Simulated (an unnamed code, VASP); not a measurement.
## One calculation of FePt, two programs

```
Fe Pt
1.0
    -1.81647   -1.81647   -3.71175
    -1.81647   -3.71175   -1.81647
    -3.71175   -1.81647   -1.81647
Fe Pt
1 1
Direct
  0.00000 0.00000 0.00000
  0.50000 0.50000 0.50000
```

Alike in both runs: functional PBE; k mesh 18 × 18 × 18; occupations gaussian, width 0.1 eV; no spin polarisation.

The unnamed code relaxed the structure, and its values are those at the end. VASP's run is a single point on that final structure, the one shown.

|  | VASP | unnamed code |
| --- | --- | --- |
| version | VASP 6.6.1 | unnamed code |
| potentials or method | VASP PAW PBE potentials, release 64 (Fe, Pt) | scalar-relativistic, plane waves, PAW |
| plane-wave cutoff (eV) | 520 | 420 |
| valence electrons in the cell | 18 | 34 |

VASP gave:

| Property | Result |
| --- | --- |
| gap on the k mesh at the Fermi level (eV) | none |
| pressure (GPa) | -0.4 |

Question: Estimate the unnamed code's values.

Answer: gap on the k mesh at the Fermi level (eV): none; pressure (GPa): 0.0.

A gap of «none» marks a metal or a gap that the smearing closes. VASP's potentials hold 18 valence electrons a cell and the unnamed code's 34, so a difference there can come from the potentials and not from the codes.

Spin-orbit coupling is off throughout.

Cost of the runs:

- unnamed code: 94 s of wall time on 1 thread of an AMD EPYC 7R43 (Zen 3), started by `dft run input.yaml --threads 1 --pin off --max-ram 2560MiB --backend cpu --events-out ev --progress --plain --runs-dir out`.

Each time is that of a single run on a shared host, so it is rough. The unnamed code's time covers its whole relaxation, of 6 steps. The unnamed code was a development build. These times show the scale of the cost.
